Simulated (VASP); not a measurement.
Cd4Se, 5 atoms in the cell. Symmetry: P-4m2, No. 115, tetragonal system. Conventional cell: a = 4.043 Å, b = 4.043 Å, c = 7.592 Å, α = 90.00°, β = 90.00°, γ = 90.00°. Cd (site symmetry 2mm) has 2 Se at 2.61 Å and 4 Cd at 2.95 Å within 3.4 Å. Within 3.8 Å of Cd (site symmetry -4m2) lie 8 Cd at 2.86 to 2.95 Å and 2 Se at 3.80 Å. Within 3.8 Å of Cd (site symmetry -4m2) lie 8 Cd at 2.86 to 2.95 Å. Within 3.4 Å of Se (site symmetry -4m2) lie 4 Cd at 2.61 Å. 

* Program: VASP 6.6.1
* Task: relaxation of shape and atoms at fixed volume
* Functional: PBE
* Potentials or basis: VASP PAW PBE potentials, release 64 (Cd, Se)
* Cutoff: 500 eV
* k mesh: 8 × 8 × 4
* Occupations: gaussian, width 0.1 eV
* Spin: no spin polarisation
* Dipole correction: no
* Further INCAR settings: ALGO = Normal; EDIFF = 1e-07; IBRION = 2; EDIFFG = -0.01; NSW = 50; ISIF = 4

Potentials or basis: VASP PAW PBE potentials, release 64 (Cd, Se).

The run is started by

```bash
$ cat potpaw_PBE.64/Cd/POTCAR potpaw_PBE.64/Se/POTCAR > POTCAR
$ mpirun -np 1 vasp_std > vasp.out
```

Hardware: 1 thread of AMD EPYC 9755 128-Core Processor, on a shared host.

Task: Estimate the wall time of this run.

Result: Wall time 7.3 min on 1 thread of AMD EPYC 9755 128-Core Processor (shared host), peak memory 0.26 GiB. Counts: scf iterations 27, k points 45, ion steps 3.
